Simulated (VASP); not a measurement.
# Pd in VASP: further runs

Pd is run at these levels: PBE; tasks: single point.

All numbers are computed with VASP 6.6.1; they aren't measurements. Logs are shortened: lines on timing, memory, paths and dates and some standing lists are left out, and cuts for length are marked.

## 1. The cell of the first run

The cell holds a sheet with vacuum, 2 atoms: a = 4.297 Å, b = 4.297 Å, c = 23.800 Å, α = 90.00°, β = 90.00°, γ = 120.00°.

## 2. Single point, PBE

Contents of INCAR:

```
PREC = Accurate
ENCUT = 400
EDIFF = 1E-6
ISMEAR = 0
SIGMA = 0.1
LREAL = F
LASPH = T
NELM = 120
ALGO = Normal
ISIF = 2
LWAVE = F
LCHARG = F
LDIPOL = T
IDIPOL = 3
DIPOL = 0.5 0.5 0.294
GGA = PE
NBANDS = 17
GGA_COMPAT = F
NELMDL = -8
```

Contents of KPOINTS:

```
Automatic mesh
0
Gamma
  6 6 1
```

Contents of POSCAR:

```
Pd
1.0
    3.7211624041     -2.1484141131      0.0000000000
   -0.0000000023      4.2968282301      0.0000000000
    0.0000000000      0.0000000000     23.8000000000
Pd
2
Direct
    0.6666666667      0.3333333333      0.2941176471
    0.3333333333      0.6666666667      0.2941176471
```

Potentials or basis: VASP PAW PBE potentials, release 64 (Pd).

Run with:

```bash
> cat potpaw_PBE.64/Pd/POTCAR > POTCAR
> mpirun -np 1 vasp_std > vasp.out
```

OUTCAR:

```text
PREC = Accurate
   ENCUT = 400
   EDIFF = 1E-6
   ISMEAR = 0
   LREAL = F
   LASPH = T
   NELM = 120
   ISIF = 2
   GGA = PE
   NELMDL = -8

 ion  position               nearest neighbor table
   1  0.667  0.333  0.294-   2 2.48   2 2.48   2 2.48
   2  0.333  0.667  0.294-   1 2.48   1 2.48   1 2.48

  LATTYP: Found a hexagonal cell.
 ALAT       =     4.2968282301
 C/A-ratio  =     5.5389693805

  Lattice vectors:

 A1 = (   3.7211624041,  -2.1484141131,   0.0000000000)
 A2 = (  -0.0000000023,   4.2968282301,   0.0000000000)
 A3 = (   0.0000000000,   0.0000000000,  23.8000000000)

Analysis of symmetry for initial positions (statically):
=====================================================================
 Subroutine PRICEL returns:
 Original cell was already a primitive cell.

 Routine SETGRP: Setting up the symmetry group for a
 hexagonal supercell.

 Subroutine GETGRP returns: Found 24 space group operations
 (whereof 12 operations were pure point group operations)
 out of a pool of 24 trial point group operations.

The static configuration has the point symmetry C_6v.
 The point group associated with its full space group is D_6h.

Analysis of symmetry for dynamics (positions and initial velocities):
=====================================================================
 Subroutine PRICEL returns:
 Original cell was already a primitive cell.

 Routine SETGRP: Setting up the symmetry group for a
 hexagonal supercell.

 Subroutine GETGRP returns: Found 24 space group operations
 (whereof 12 operations were pure point group operations)
 out of a pool of 24 trial point group operations.

The dynamic configuration has the point symmetry C_6v.
 The point group associated with its full space group is D_6h.

 Subroutine INISYM returns: Found 24 space group operations
 (whereof 12 operations are pure point group operations),
 and found     1 'primitive' translations

----------------------------------------------------------------------------------------

                                     Primitive cell

  volume of cell :     380.5429

  direct lattice vectors                    reciprocal lattice vectors
     3.721162404 -2.148414113  0.000000000     0.268733232  0.000000000  0.000000000
    -0.000000002  4.296828230  0.000000000     0.134366616  0.232729806  0.000000000
     0.000000000  0.000000000 23.800000000     0.000000000  0.000000000  0.042016807

  length of vectors
     4.296828230  4.296828230 23.800000000     0.268733232  0.268733232  0.042016807

  position of ions in fractional coordinates (direct lattice)
     0.666666667  0.333333333  0.294117647
     0.333333333  0.666666667  0.294117647

  ion indices of the primitive-cell ions
   primitive index   ion index
                 1           1
                 2           2

----------------------------------------------------------------------------------------

 KPOINTS: Automatic mesh

Automatic generation of k-mesh.
 Grid dimensions read from file:
 generate k-points for:    6    6    1

 Generating k-lattice:

  Cartesian coordinates                     Fractional coordinates (reciprocal lattice)
     0.044788872  0.000000000  0.000000000     0.166666667 -0.000000000  0.000000000
     0.022394436  0.038788301  0.000000000     0.000000000  0.166666667  0.000000000
     0.000000000  0.000000000  0.042016807     0.000000000  0.000000000  1.000000000

  Length of vectors
     0.044788872  0.044788872  0.042016807

  Shift w.r.t. Gamma in fractional coordinates (k-lattice)
     0.000000000  0.000000000  0.000000000

 Subroutine IBZKPT returns following result:
 ===========================================

 Found      7 irreducible k-points:

 Following reciprocal coordinates:
            Coordinates               Weight
  0.000000  0.000000  0.000000      1.000000
  0.166667 -0.000000  0.000000      6.000000
  0.333333 -0.000000  0.000000      6.000000
  0.500000  0.000000  0.000000      3.000000
  0.166667  0.166667  0.000000      6.000000
  0.333333  0.166667  0.000000     12.000000
  0.333333  0.333333  0.000000      2.000000
   k-points           NKPTS =      7   k-points in BZ     NKDIM =      7   number of bands    NBANDS=     17
   number of dos      NEDOS =    301   number of ions     NIONS =      2
   total plane-waves  NPLWV = 125440
   dimension x,y,z NGX =    28 NGY =   28 NGZ =  160
   dimension x,y,z NGXF=    56 NGYF=   56 NGZF=  320
   ions per type =               2
   NGX,Y,Z   is equivalent  to a cutoff of  10.83, 10.83, 11.18 a.u.
   NGXF,Y,Z  is equivalent  to a cutoff of  21.67, 21.67, 22.35 a.u.
 SYSTEM =  unknown system
   PREC   = accura    normal or accurate (medium, high low for compatibility)
   ISTART =      0    job   : 0-new  1-cont  2-samecut
   ICHARG =      2    charge: 1-file 2-atom 10-const
   ISPIN  =      1    spin polarized calculation?
   LNONCOLLINEAR =      F non collinear calculations
   LSORBIT =      F    spin-orbit coupling
   LASPH  =      T    aspherical Exc in radial PAW
   ENCUT  =  400.0 eV  29.40 Ry    5.42 a.u.   7.01  7.01 38.81*2*pi/ulx,y,z
   NELM   =    120;   NELMIN=  2; NELMDL= -8     # of ELM steps
   EDIFF  = 0.1E-05   stopping-criterion for ELM
   LREAL  =      F    real-space projection
   EDIFFG = 0.1E-04   stopping-criterion for IOM
   NSW    =      0    number of steps for IOM
   IBRION =     -1    ionic relax: 0-MD 1-quasi-New 2-CG
   NFREE  =      0    steps in history (QN), initial steepest desc. (CG)
   ISIF   =      2    stress and relaxation
   ISYM   =      2    0-nonsym 1-usesym 2-fastsym
   POTIM  = 0.5000    time-step for ionic-motion
   TEBEG  =    0.0;   TEEND  =   0.0 temperature during run
   PSTRESS=    0.0 pullay stress
   NELECT =      20.0000    total number of electrons
   NUPDOWN=      -1.0000    fix difference up-down
   EMIN   =  10.00;   EMAX   =-10.00  energy-range for DOS
   EFERMI =   0.00;   METHOD = LEGACY
   ISMEAR =     0;   SIGMA  =   0.10  broadening in eV -4-tet -1-fermi 0-gaus
   EFERMI_NEDOS =   21; number of points for ismear=-14 and -15
   IALGO  =     38    algorithm
   IMIX   =      4    mixing-type and parameters
     AMIX     =   0.40;   BMIX     =  1.00
     AMIX_MAG =   1.60;   BMIX_MAG =  1.00
  volume/ion in A,a.u.               =     190.27      1284.01
  Fermi-wavevector in a.u.,A,eV,Ry     =   0.613221  1.158820  5.116334  0.376040
  Thomas-Fermi vector in A             =   1.669792
   LORBIT       =      0    0 simple, 1 ext, 2 COOP (PROOUT), +10 PAW based schemes
   GGA     = PE    functional components
   LHFCALC =     F    Hartree Fock is set to
   AEXX    =    0.0000 exact exchange contribution
   IVDW    =     0    specifies the selected vdW correction
   LEPSILON=     F    determine dielectric tensor
   LRPA    =     F    only Hartree local field effects (RPA)
 non-spin polarized calculation
 Gauss-broadening in eV      SIGMA  =   0.10
  energy-cutoff  :      400.00
  volume of cell :      380.54
 maximum number of plane-waves:      6953
 NGX is ok and might be reduce to    28
   NGX = 13   NGY = 13   NGZ = 77

 dipolmoment           0.000000      0.000000     -0.000022 electrons x Angstroem

 number of electron      20.0000010 magnetization

 dipolmoment           0.000000      0.000000      0.000001 electrons x Angstroem

 Free energy of the ion-electron system (eV)
  ---------------------------------------------------
  ext. energy  EPLUGINS =         0.00000000
  ---------------------------------------------------
  free energy    TOTEN  =        -6.96833677 eV

  energy without entropy =       -6.93586079  energy(sigma->0) =       -6.95209878

 E-fermi :  -4.3689     XC(G=0):  -1.7852

 val. band max:       -4.3995323444   @ k =   0.3333   0.1667   0.0000
 cond. band min:      -4.3224896736   @ k =   0.3333   0.3333   0.0000
 fundamental gap:      0.0770426708
 Fermi energy:        -4.3688875066

 k-point     1 :       0.0000    0.0000    0.0000
  band No.  band energies     occupation
      1      -8.0499      2.00000
      2      -6.7125      2.00000
      3      -6.7125      2.00000
      4      -6.5065      2.00000
      5      -6.5065      2.00000
      6      -6.3333      2.00000
[... 9 lines left out ...]
     16       2.3445      0.00000
     17       2.6679      0.00000

 k-point     2 :       0.1667   -0.0000    0.0000
  band No.  band energies     occupation
      1      -7.8359      2.00000
      2      -7.1945      2.00000
      3      -7.1689      2.00000
      4      -6.5803      2.00000
      5      -6.4846      2.00000
      6      -5.8468      2.00000
[... 9 lines left out ...]
     16       2.4106      0.00000
     17       2.6581      0.00000

 k-point     3 :       0.3333   -0.0000    0.0000
  band No.  band energies     occupation
      1      -7.8370      2.00000
      2      -7.5473      2.00000
      3      -7.2223      2.00000
      4      -6.7107      2.00000
      5      -6.4572      2.00000
      6      -5.3185      2.00000
[... 9 lines left out ...]
     16       2.6157      0.00000
     17       2.6388      0.00000

 k-point     4 :       0.5000    0.0000    0.0000
  band No.  band energies     occupation
      1      -8.0125      2.00000
      2      -7.6777      2.00000
      3      -7.0113      2.00000
      4      -6.7694      2.00000
      5      -6.4544      2.00000
      6      -5.3208      2.00000
[... 9 lines left out ...]
     16       3.6195      0.00000
     17       3.6493      0.00000

 k-point     5 :       0.1667    0.1667    0.0000
  band No.  band energies     occupation
      1      -7.8385      2.00000
      2      -7.3902      2.00000
      3      -7.2947      2.00000
      4      -6.7295      2.00000
      5      -6.3895      2.00000
      6      -5.4715      2.00000
[... 9 lines left out ...]
     16       2.3178      0.00000
     17       2.3407      0.00000

 k-point     6 :       0.3333    0.1667    0.0000
  band No.  band energies     occupation
      1      -8.1768      2.00000
      2      -7.4138      2.00000
      3      -7.1042      2.00000
      4      -6.8753      2.00000
      5      -6.2503      2.00000
      6      -5.4679      2.00000
[... 9 lines left out ...]
     16       3.0436      0.00000
     17       3.5637      0.00000

 k-point     7 :       0.3333    0.3333    0.0000
  band No.  band energies     occupation
      1      -8.3535      2.00000
      2      -7.1933      2.00000
      3      -7.1933      2.00000
      4      -6.9713      2.00000
      5      -5.8645      2.00000
      6      -5.8645      2.00000
[... 9 lines left out ...]
     16       3.5563      0.00000
     17       4.5197      0.00000

------------------------ aborting loop because EDIFF is reached ----------------------------------------

 vacuum level on the upper side and lower side of the slab       (xc-potential included)        -0.010        -0.010

  FORCE on cell =-STRESS in cart. coord.  units (eV):
  Direction    XX          YY          ZZ          XY          YZ          ZX
  --------------------------------------------------------------------------------------
  -------------------------------------------------------------------------------------
  Total       -0.3458878     -0.3458878     -0.1039619      0.0000000      0.0000000     -0.0000000
  in kB       -1.4562711     -1.4562711     -0.4377049      0.0000000      0.0000000     -0.0000000
  external PRESSURE =      -1.1167490 kB  Pullay stress =       0.0000000 kB

 VOLUME and BASIS-vectors are now :
 -----------------------------------------------------------------------------
  energy-cutoff  :      400.00
  volume of cell :      380.54
      direct lattice vectors                 reciprocal lattice vectors
     3.721162404 -2.148414113  0.000000000     0.268733232  0.000000000  0.000000000
    -0.000000002  4.296828230  0.000000000     0.134366616  0.232729806  0.000000000
     0.000000000  0.000000000 23.800000000     0.000000000  0.000000000  0.042016807

 POSITION                                       TOTAL-FORCE (eV/Angst)
 -----------------------------------------------------------------------------------
      2.48077      0.00000      7.00000        -0.000000      0.000000     -0.000000
      1.24039      2.14841      7.00000         0.000000     -0.000000      0.000000
 -----------------------------------------------------------------------------------
    total drift:                                0.000000      0.000000      0.000181

  FREE ENERGIE OF THE ION-ELECTRON SYSTEM (eV)
  ---------------------------------------------------
  free  energy   TOTEN  =        -6.9683367688 eV

  energy  without entropy=       -6.9358607930  energy(sigma->0) =       -6.95209878

 vacuum level on the upper side and lower side of the slab         1.208         1.208
```

Wall time 36 s (1 thread of Intel Xeon Platinum 8375C at 2.90GHz (Ice Lake), shared host); peak memory 0.34 GiB.

What came out:

* Free energy: -6.9683 eV
* Band gap on the k mesh: zero (bands 10 and 11 overlap by 0.95 eV)

## 3. Single point, PBE

This run uses another cell than the first one.

Contents of INCAR:

```
SYSTEM = Pd
PREC = Accurate
ENCUT = 400
EDIFF = 1E-6
ISMEAR = 0
SIGMA = 0.1
LREAL = .False.
LASPH = .True.
NELM = 120
ALGO = Normal
ISIF = 2
LWAVE = .False.
LCHARG = .False.
LDIPOL = .True.
IDIPOL = 3
DIPOL = 0.5 0.5 0.294
GGA = PE
NBANDS = 17
GGA_COMPAT = .False.
NELMDL = -8
```

Contents of KPOINTS:

```
regular mesh
0
Gamma
  18 18 1
  0 0 0
```

Contents of POSCAR:

```
Pd
1.0
    3.7073075778     -2.1404150254      0.0000000000
   -0.0000000023      4.2808300547      0.0000000000
    0.0000000000      0.0000000000     23.8000000000
Pd
2
Direct
    0.6666666667      0.3333333333      0.2941176471
    0.3333333333      0.6666666667      0.2941176471
```

Potentials or basis: VASP PAW PBE potentials, release 64 (Pd).

Run with:

```bash
> cat potpaw_PBE.64/Pd/POTCAR > POTCAR
> mpirun -np 1 vasp_std > vasp.out
```

It took 2.7 min on 1 thread of Intel Xeon Platinum 8375C at 2.90GHz (Ice Lake), shared host; peak memory 0.41 GiB.

It converged, with:

| Item | Value |
| --- | --- |
| Free energy | -6.9673 eV |
| Band gap on the k mesh | zero (bands 10 and 11 overlap by 1.03 eV) |

Levels at points of the mesh, in eV from the Fermi level:
| k point | band 8 | band 9 | band 10 | band 11 | band 12 | band 13 | band 14 | band 15 |
| --- | --- | --- | --- | --- | --- | --- | --- | --- |
| (0.00, 0.00, 0.00) | -1.29 | -0.39 | -0.39 | -0.17 | 2.51 | 5.44 | 5.84 | 5.90 |
| (0.50, 0.00, 0.00) | -0.60 | -0.09 | -0.07 | 0.98 | 1.73 | 5.41 | 5.78 | 6.67 |

## 4. Single point, PBE

Contents of INCAR:

```
SYSTEM = Pd
ALGO = Normal
DIPOL = 0.5 0.5 0.294
EDIFF = 1E-6
ENCUT = 400
GGA = PE
GGA_COMPAT = .FALSE.
IDIPOL = 3
ISIF = 2
ISMEAR = 0
LASPH = .TRUE.
LCHARG = .FALSE.
LDIPOL = .TRUE.
LREAL = .FALSE.
LWAVE = .FALSE.
NBANDS = 17
NELM = 120
NELMDL = -8
PREC = Accurate
SIGMA = 0.1
```

Contents of KPOINTS:

```
k-points
0
G
  18 18 1
  0 0 0
```

Contents of POSCAR:

```
Pd
1.0
    3.7211624041     -2.1484141131      0.0000000000
   -0.0000000023      4.2968282301      0.0000000000
    0.0000000000      0.0000000000     23.8000000000
Pd
2
Direct
    0.6666666667      0.3333333333      0.2941176471
    0.3333333333      0.6666666667      0.2941176471
```

Run with:

```bash
> cat potpaw_PBE.64/Pd/POTCAR > POTCAR
> mpirun -np 1 vasp_std > vasp.out
```

Wall time 2.6 min (1 thread of Intel Xeon Platinum 8375C at 2.90GHz (Ice Lake), shared host); peak memory 0.41 GiB.

Results (log left out):

| Property | Result |
| --- | --- |
| Free energy | -6.9655 eV |
| Band gap on the k mesh | zero (bands 10 and 11 overlap by 1.01 eV) |

Levels at points of the mesh, in eV from the Fermi level:
| k point | band 8 | band 9 | band 10 | band 11 | band 12 | band 13 | band 14 | band 15 |
| --- | --- | --- | --- | --- | --- | --- | --- | --- |
| (0.00, 0.00, 0.00) | -1.26 | -0.38 | -0.38 | -0.17 | 2.53 | 5.44 | 5.85 | 5.90 |
| (0.50, 0.00, 0.00) | -0.59 | -0.09 | -0.07 | 1.00 | 1.72 | 5.40 | 5.75 | 6.66 |

## 5. Single point, PBE, collinear spin

Contents of INCAR:

```
SYSTEM = Pd
PREC     = Accurate       ! precision mode
ENCUT    = 400            ! plane-wave cutoff, eV
EDIFF    = 1E-6           ! SCF threshold, eV
ISMEAR   = 0              ! smearing method
SIGMA    = 0.1            ! smearing width, eV
LREAL    = .False.        ! projectors in reciprocal space
LASPH    = .True.         ! aspherical terms in the spheres
NELM     = 200            ! most SCF steps
ALGO     = Normal         ! electronic algorithm
ISIF     = 2              ! what is computed and relaxed
LWAVE    = .False.        ! write WAVECAR
LCHARG   = .False.        ! write CHGCAR
ISPIN    = 2              ! spin polarisation
MAGMOM   = 1 1            ! initial moments
LORBIT   = 11             ! projections on sites
LMAXMIX  = 4              ! l up to which the mixer works
LDIPOL   = .True.       
IDIPOL   = 3            
DIPOL    = 0.5 0.5 0.294
GGA      = PE             ! functional
NBANDS   = 21             ! bands
GGA_COMPAT= .False.      
NELMDL   = -8
```

Contents of KPOINTS:

```
regular mesh
0
Gamma
  6 6 1
  0 0 0
```

POSCAR is that of step 4.

Run with:

```bash
> cat potpaw_PBE.64/Pd/POTCAR > POTCAR
> mpirun -np 1 vasp_std > vasp.out
```

Wall time 2.8 min (1 thread of Intel Xeon Platinum 8375C at 2.90GHz (Ice Lake), shared host); peak memory 0.44 GiB.

The run converged. Its results:

```yaml
Free_energy: -6.9756 eV
Net_moment: 0.62 μB per cell
Site_moments: Pd +0.30 μB
Valence_electrons_inside_the_program's_atomic_spheres: Pd 9.26
```

Levels at points of the mesh, in eV from the Fermi level:
Spin up:
| k point | band 7 | band 8 | band 9 | band 10 | band 11 | band 12 | band 13 | band 14 | band 15 | band 16 |
| --- | --- | --- | --- | --- | --- | --- | --- | --- | --- | --- |
| (0.00, 0.00, 0.00) | -2.06 | -1.39 | -0.60 | -0.60 | -0.30 | 2.43 | 5.34 | 5.74 | 5.80 | 6.74 |
| (0.50, 0.00, 0.00) | -0.88 | -0.72 | -0.29 | -0.25 | 0.88 | 1.57 | 5.29 | 5.64 | 6.55 | 7.98 |
Spin down:
```tsv
k point	band 7	band 8	band 9	band 10	band 11	band 12	band 13	band 14	band 15	band 16
(0.00, 0.00, 0.00)	-1.89	-1.29	-0.30	-0.30	-0.17	2.46	5.34	5.74	5.80	6.74
(0.50, 0.00, 0.00)	-0.76	-0.60	-0.05	0.01	0.94	1.72	5.34	5.69	6.59	7.97
```

## 6. Overview

```csv
spin,cell,k mesh,gap on the mesh (eV)
off,"a = 4.297, b = 4.297, c = 23.800 Å, angles 90.0, 90.0, 120.0°, 2 atoms",6 × 6 × 1,none
off,"a = 4.281, b = 4.281, c = 23.800 Å, angles 90.0, 90.0, 120.0°, 2 atoms",18 × 18 × 1,none
off,"a = 4.297, b = 4.297, c = 23.800 Å, angles 90.0, 90.0, 120.0°, 2 atoms",18 × 18 × 1,none
collinear,"a = 4.297, b = 4.297, c = 23.800 Å, angles 90.0, 90.0, 120.0°, 2 atoms",6 × 6 × 1,none
```

Alike in all rows: task single point; level PBE; potentials or basis VASP PAW PBE potentials, release 64 (Pd); cutoff (eV) 400; smearing gaussian 0.1 eV.

Total energies depend on the potentials used, so only differences within one code and one set of settings carry meaning.

The gap in the log of VASP goes by the Fermi energy; the results here count the filled bands.